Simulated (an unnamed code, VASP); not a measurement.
## One calculation of BaTe, two programs

```
Ba Te
1.0
     0.00000    3.41000    3.41000
     3.41000    0.00000    3.41000
     3.41000    3.41000    0.00000
Ba Te
1 1
Direct
  0.00000 0.00000 0.00000
  0.48240 0.51760 0.51760
```

Alike in both runs: task single point; functional PBE; k mesh 10 × 10 × 10; occupations fermi-dirac, width 0.05 eV; no spin polarisation.

|  | VASP | unnamed code |
| --- | --- | --- |
| version | VASP 6.6.1 | unnamed code |
| potentials or method | VASP PAW PBE potentials, release 64 (Ba_sv, Te), cutoff 520 eV | all-electron LAPW, scalar-relativistic |

The unnamed code gave:

```
pressure (GPa)                                                : 3.9
traceless stress, the component that is largest in VASP (GPa) : 0.42
rms of the force components (eV/Å)                            : 0.211
```

**Question.** What did VASP give for the same quantities?

**Answer.** Pressure (GPa): 4.4; traceless stress, the component that is largest in VASP (GPa): 0.44; rms of the force components (eV/Å): 0.222.

Atom by atom the forces differ by 0.010 eV/Å (rms over components). The unnamed code ran all-electron here, and VASP with PAW potentials.

Spin-orbit coupling is off throughout.
